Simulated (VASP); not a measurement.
Wanted: the native input for a VASP 6.6.1 run.

```yaml
Task: single point
Functional: LDA
Potentials_or_basis: VASP PAW LDA potentials, release 64 (Li_sv, Mg)
Cutoff: 520 eV
k_mesh: 8 × 12 × 8
Occupations: methfessel-paxton, width 0.05 eV
Spin: no spin polarisation
Dipole_correction: no
Further_INCAR_settings: ALGO = Normal; EDIFF = 1e-07; NBANDS = 13
```

The structure of LiMg lies in POSCAR:

```
LiMg
1.0
    4.8025553249      0.0000000000      0.0000000000
    0.0000000000      3.2654091492      0.0000000000
    0.0000000000      0.0000000000      4.8234113266
Li Mg
2 2
Direct
    0.7500000000      0.0000000000      0.2513941099
    0.2500000000      0.0000000000      0.7486058901
    0.2500000000      0.5000000000      0.2496867239
    0.7500000000      0.5000000000      0.7503132761
```

One way to write it, as run:

INCAR

```
SYSTEM = LiMg
  PREC = Accurate
  ENCUT = 520
  EDIFF = 1E-7
  ISMEAR = 1
  SIGMA = 0.05
  LREAL = .False.
  LASPH = .True.
  NELM = 100
  ALGO = Normal
  ISIF = 2
  LWAVE = .False.
  LCHARG = .False.
  GGA = CA
  NBANDS = 13
```

KPOINTS

```
regular mesh
0
Gamma
  8 12 8
  0 0 0
```

Potentials or basis: VASP PAW LDA potentials, release 64 (Li_sv, Mg).

Launch:

```sh
$ cat potpaw_LDA.64/Li_sv/POTCAR potpaw_LDA.64/Mg/POTCAR > POTCAR
$ mpirun -np 1 vasp_std > vasp.out
```

It gave:

```
Largest force          : 0.012 eV/Å
Band gap on the k mesh : zero (bands 5 and 6 overlap by 4.34 eV)
```

Run time: 2.4 min on 1 thread of Intel Xeon 8259CL (shared host), peak memory 0.27 GiB.
